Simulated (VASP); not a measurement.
# PmC (Pm-3m) in VASP: single point with PBE

Aim: the single point of PmC with PBE.

Everything below comes from runs of VASP 6.6.1. Logs are shortened: lines on timing, memory, paths and dates and some standing lists are left out, and cuts for length are marked.

### Step 1. The cell of the first run

Symmetry: Pm-3m, No. 221, cubic system. Conventional cell: a = 3.060 Å, b = 3.060 Å, c = 3.060 Å, α = 90.00°, β = 90.00°, γ = 90.00°. Within 3.5 Å of Pm (site symmetry m-3m) lie 8 C at 2.65 Å and 6 Pm at 3.06 Å. C (site symmetry m-3m) has 8 Pm at 2.65 Å and 6 C at 3.06 Å within 3.5 Å.

### Step 2. Single point, PBE, collinear spin, ferromagnetic start

Input file INCAR:

```
PREC = Accurate
ENCUT = 520
EDIFF = 1E-6
ISMEAR = 0
SIGMA = 0.05
LREAL = False
LASPH = True
NELM = 150
ALGO = Normal
ISIF = 2
LWAVE = False
LCHARG = True
ISPIN = 2
MAGMOM = 4 0
LORBIT = 11
LMAXMIX = 6
GGA = PE
LELF = True
LVHAR = True
NBANDS = 20
```

Input file KPOINTS:

```
Automatic mesh
0
Gamma
  12 12 12
```

Input file POSCAR:

```
PmC
1.0
    3.0595753755      0.0000000000      0.0000000000
    0.0000000000      3.0595753755      0.0000000000
    0.0000000000      0.0000000000      3.0595753755
Pm C
1 1
Direct
    0.0000000000      0.0000000000      0.0000000000
    0.5000000000      0.5000000000      0.5000000000
```

Potentials or basis: VASP PAW PBE potentials, release 64 (Pm, C).

On the command line:

```sh
> cat potpaw_PBE.64/Pm/POTCAR potpaw_PBE.64/C/POTCAR > POTCAR
> mpirun -np 1 vasp_std > vasp.out
```

OUTCAR:

```text
PREC = Accurate
   ENCUT = 520
   EDIFF = 1E-6
   ISMEAR = 0
   LREAL = False
   LASPH = True
   NELM = 150
   ISIF = 2
   ISPIN = 2
   LORBIT = 11
   GGA = PE

 ion  position               nearest neighbor table
   1  0.000  0.000  0.000-   2 2.65   2 2.65   2 2.65   2 2.65   2 2.65   2 2.65   2 2.65   2 2.65

   2  0.500  0.500  0.500-   1 2.65   1 2.65   1 2.65   1 2.65   1 2.65   1 2.65   1 2.65   1 2.65

  LATTYP: Found a simple cubic cell.
 ALAT       =     3.0595753755

  Lattice vectors:

 A1 = (   3.0595753755,   0.0000000000,   0.0000000000)
 A2 = (   0.0000000000,   3.0595753755,   0.0000000000)
 A3 = (   0.0000000000,   0.0000000000,   3.0595753755)

Analysis of symmetry for initial positions (statically):
=====================================================================
 Subroutine PRICEL returns:
 Original cell was already a primitive cell.

 Routine SETGRP: Setting up the symmetry group for a
 simple cubic supercell.

 Subroutine GETGRP returns: Found 48 space group operations
 (whereof 48 operations were pure point group operations)
 out of a pool of 48 trial point group operations.

The static configuration has the point symmetry O_h .

Analysis of symmetry for dynamics (positions and initial velocities):
=====================================================================
 Subroutine PRICEL returns:
 Original cell was already a primitive cell.

 Routine SETGRP: Setting up the symmetry group for a
 simple cubic supercell.

 Subroutine GETGRP returns: Found 48 space group operations
 (whereof 48 operations were pure point group operations)
 out of a pool of 48 trial point group operations.

The dynamic configuration has the point symmetry O_h .

Analysis of structural, dynamic, and magnetic symmetry:
=====================================================================
 Subroutine PRICEL returns:
 Original cell was already a primitive cell.

 Routine SETGRP: Setting up the symmetry group for a
 simple cubic supercell.

 Subroutine GETGRP returns: Found 48 space group operations
 (whereof 48 operations were pure point group operations)
 out of a pool of 48 trial point group operations.

The overall configuration has the point symmetry O_h .

 Subroutine INISYM returns: Found 48 space group operations
 (whereof 48 operations are pure point group operations),
 and found     1 'primitive' translations

----------------------------------------------------------------------------------------

                                     Primitive cell

  volume of cell :      28.6407

  direct lattice vectors                    reciprocal lattice vectors
     3.059575376  0.000000000  0.000000000     0.326842740  0.000000000  0.000000000
     0.000000000  3.059575376  0.000000000     0.000000000  0.326842740  0.000000000
     0.000000000  0.000000000  3.059575376     0.000000000  0.000000000  0.326842740

  length of vectors
     3.059575376  3.059575376  3.059575376     0.326842740  0.326842740  0.326842740

  position of ions in fractional coordinates (direct lattice)
     0.000000000  0.000000000  0.000000000
     0.500000000  0.500000000  0.500000000

  ion indices of the primitive-cell ions
   primitive index   ion index
                 1           1
                 2           2

----------------------------------------------------------------------------------------

 KPOINTS: Automatic mesh

Automatic generation of k-mesh.
 Grid dimensions read from file:
 generate k-points for:   12   12   12

 Generating k-lattice:

  Cartesian coordinates                     Fractional coordinates (reciprocal lattice)
     0.027236895  0.000000000  0.000000000     0.083333333  0.000000000  0.000000000
     0.000000000  0.027236895  0.000000000     0.000000000  0.083333333  0.000000000
     0.000000000  0.000000000  0.027236895     0.000000000  0.000000000  0.083333333

  Length of vectors
     0.027236895  0.027236895  0.027236895

  Shift w.r.t. Gamma in fractional coordinates (k-lattice)
     0.000000000  0.000000000  0.000000000

 Subroutine IBZKPT returns following result:
 ===========================================

 Found     84 irreducible k-points:

 Following reciprocal coordinates:
            Coordinates               Weight
  0.000000  0.000000  0.000000      1.000000
  0.083333  0.000000  0.000000      6.000000
  0.166667  0.000000  0.000000      6.000000
  0.250000  0.000000  0.000000      6.000000
  0.333333  0.000000  0.000000      6.000000
  0.416667  0.000000  0.000000      6.000000
[... 16 lines left out ...]
  0.333333  0.333333  0.000000     12.000000
  0.416667  0.333333  0.000000     24.000000
 [... further k-points ...]
   k-points           NKPTS =     84   k-points in BZ     NKDIM =     84   number of bands    NBANDS=     20
   number of dos      NEDOS =    301   number of ions     NIONS =      2
   total plane-waves  NPLWV =  13824
   dimension x,y,z NGX =    24 NGY =   24 NGZ =   24
   dimension x,y,z NGXF=    48 NGYF=   48 NGZF=   48
   ions per type =               1   1
   NGX,Y,Z   is equivalent  to a cutoff of  13.04, 13.04, 13.04 a.u.
   NGXF,Y,Z  is equivalent  to a cutoff of  26.08, 26.08, 26.08 a.u.
 SYSTEM =  unknown system
   PREC   = accura    normal or accurate (medium, high low for compatibility)
   ISTART =      0    job   : 0-new  1-cont  2-samecut
   ICHARG =      2    charge: 1-file 2-atom 10-const
   ISPIN  =      2    spin polarized calculation?
   LNONCOLLINEAR =      F non collinear calculations
   LSORBIT =      F    spin-orbit coupling
   LASPH  =      T    aspherical Exc in radial PAW
   ENCUT  =  520.0 eV  38.22 Ry    6.18 a.u.   5.69  5.69  5.69*2*pi/ulx,y,z
   NELM   =    150;   NELMIN=  2; NELMDL= -5     # of ELM steps
   EDIFF  = 0.1E-05   stopping-criterion for ELM
   LREAL  =      F    real-space projection
   EDIFFG = 0.1E-04   stopping-criterion for IOM
   NSW    =      0    number of steps for IOM
   IBRION =     -1    ionic relax: 0-MD 1-quasi-New 2-CG
   NFREE  =      0    steps in history (QN), initial steepest desc. (CG)
   ISIF   =      2    stress and relaxation
   ISYM   =      2    0-nonsym 1-usesym 2-fastsym
   POTIM  = 0.5000    time-step for ionic-motion
   TEBEG  =    0.0;   TEEND  =   0.0 temperature during run
   PSTRESS=    0.0 pullay stress
   NELECT =      19.0000    total number of electrons
   NUPDOWN=      -1.0000    fix difference up-down
   EMIN   =  10.00;   EMAX   =-10.00  energy-range for DOS
   EFERMI =   0.00;   METHOD = LEGACY
   ISMEAR =     0;   SIGMA  =   0.05  broadening in eV -4-tet -1-fermi 0-gaus
   EFERMI_NEDOS =   21; number of points for ismear=-14 and -15
   IALGO  =     38    algorithm
   IMIX   =      4    mixing-type and parameters
     AMIX     =   0.40;   BMIX     =  1.00
     AMIX_MAG =   1.60;   BMIX_MAG =  1.00
  volume/ion in A,a.u.               =      14.32        96.64
  Fermi-wavevector in a.u.,A,eV,Ry     =   1.427792  2.698135 27.736692  2.038589
  Thomas-Fermi vector in A             =   2.547923
   LORBIT       =     11    0 simple, 1 ext, 2 COOP (PROOUT), +10 PAW based schemes
   GGA     = PE    functional components
   LHFCALC =     F    Hartree Fock is set to
   AEXX    =    0.0000 exact exchange contribution
   IVDW    =     0    specifies the selected vdW correction
   LEPSILON=     F    determine dielectric tensor
   LRPA    =     F    only Hartree local field effects (RPA)
 spin polarized calculation
 Gauss-broadening in eV      SIGMA  =   0.05
  energy-cutoff  :      520.00
  volume of cell :       28.64
 maximum number of plane-waves:       804
 NGX is ok and might be reduce to    24
   NGX = 11   NGY = 11   NGZ = 11

 number of electron      19.0000011 magnetization       3.3481144

 Free energy of the ion-electron system (eV)
  ---------------------------------------------------
  ext. energy  EPLUGINS =         0.00000000
  ---------------------------------------------------
  free energy    TOTEN  =       -15.71808782 eV

  energy without entropy =      -15.71251715  energy(sigma->0) =      -15.71530249

 E-fermi :   8.6808     XC(G=0): -12.2575

 val. band max:        8.6807266736   @ k =   0.1667   0.0833   0.0000
 cond. band min:       8.6838871254   @ k =   0.2500   0.0833   0.0000
 fundamental gap:      0.0031604518
 Fermi energy:         8.6807721219

 spin component 1

 k-point     1 :       0.0000    0.0000    0.0000
  band No.  band energies     occupation
      1     -29.8941      1.00000
      2      -9.1132      1.00000
      3      -9.1132      1.00000
      4      -9.1132      1.00000
      5      -1.3671      1.00000
      6       7.8228      1.00000
[... 12 lines left out ...]
     19      16.8489      0.00000
     20      17.2792      0.00000
[... 507 lines left out ...]
 k-point    24 :       0.4167    0.3333    0.0000
  band No.  band energies     occupation
      1     -29.4411      1.00000
      2     -11.0714      1.00000
      3     -10.5925      1.00000
      4      -8.6755      1.00000
      5       0.1421      1.00000
      6       6.6933      1.00000
[... 12 lines left out ...]
     19      15.3762      0.00000
     20      17.3213      0.00000

 [... further k-points ...]

 spin component 2

 k-point     1 :       0.0000    0.0000    0.0000
  band No.  band energies     occupation
      1     -28.1086      1.00000
      2      -7.7919      1.00000
      3      -7.7919      1.00000
      4      -7.7919      1.00000
      5      -2.0121      1.00000
      6       8.6635      0.68749
[... 12 lines left out ...]
     19      17.4985      0.00000
     20      17.5666      0.00000
[... 507 lines left out ...]
 k-point    24 :       0.4167    0.3333    0.0000
  band No.  band energies     occupation
      1     -27.6045      1.00000
      2      -9.9218      1.00000
      3      -9.3754      1.00000
      4      -7.2834      1.00000
      5      -0.5835      1.00000
      6       6.5719      1.00000
[... 12 lines left out ...]
     19      15.6882      0.00000
     20      18.2605      0.00000

 [... further k-points ...]
[... 5 lines left out ...]
  --------------------------------------------------------------------------------------
  -------------------------------------------------------------------------------------
  Total        1.4792225      1.4792225      1.4792225      0.0000000      0.0000000      0.0000000
  in kB       82.7485935     82.7485935     82.7485935      0.0000000      0.0000000      0.0000000
  external PRESSURE =      82.7485935 kB  Pullay stress =       0.0000000 kB

 VOLUME and BASIS-vectors are now :
 -----------------------------------------------------------------------------
  energy-cutoff  :      520.00
  volume of cell :       28.64
      direct lattice vectors                 reciprocal lattice vectors
     3.059575376  0.000000000  0.000000000     0.326842740  0.000000000  0.000000000
     0.000000000  3.059575376  0.000000000     0.000000000  0.326842740  0.000000000
     0.000000000  0.000000000  3.059575376     0.000000000  0.000000000  0.326842740

 POSITION                                       TOTAL-FORCE (eV/Angst)
 -----------------------------------------------------------------------------------
      0.00000      0.00000      0.00000         0.000000      0.000000      0.000000
      1.52979      1.52979      1.52979         0.000000      0.000000      0.000000
 -----------------------------------------------------------------------------------
    total drift:                                0.000000      0.000000      0.000000

  FREE ENERGIE OF THE ION-ELECTRON SYSTEM (eV)
  ---------------------------------------------------
  free  energy   TOTEN  =       -15.7180878242 eV

  energy  without entropy=      -15.7125171493  energy(sigma->0) =      -15.71530249

 total charge

# of ion       s       p       d       f       tot
--------------------------------------------------
    1        2.024   5.579   0.664   4.235  12.502
    2        0.909   1.343   0.000   0.000   2.251
--------------------------------------------------
tot          2.933   6.922   0.664   4.235  14.753

 magnetization (x)

# of ion       s       p       d       f       tot
--------------------------------------------------
    1       -0.009  -0.008   0.051   3.909   3.942
    2       -0.033  -0.396   0.000   0.000  -0.429
--------------------------------------------------
tot         -0.042  -0.404   0.051   3.909   3.513
```

Run time: 90 s. Hardware: 1 thread of AMD EPYC 7R13 (Zen 3), shared host; peak memory 0.18 GiB.

Results:

```yaml
Free_energy: -15.7181 eV
Pressure: 8.3 GPa
Net_moment: 3.35 μB per cell
Site_moments: Pm +3.94; C -0.43 μB
Valence_electrons_inside_the_program's_atomic_spheres: Pm 12.50; C 2.25
```

Caveat: the magnetic or orbital state may not be the lowest; spin-orbit coupling is left out, which moves the levels of the heavy elements; without U or exact exchange the f levels are misplaced, which can close gaps and shift moments and volumes. The state reached can hang on the start; a lower one may exist.
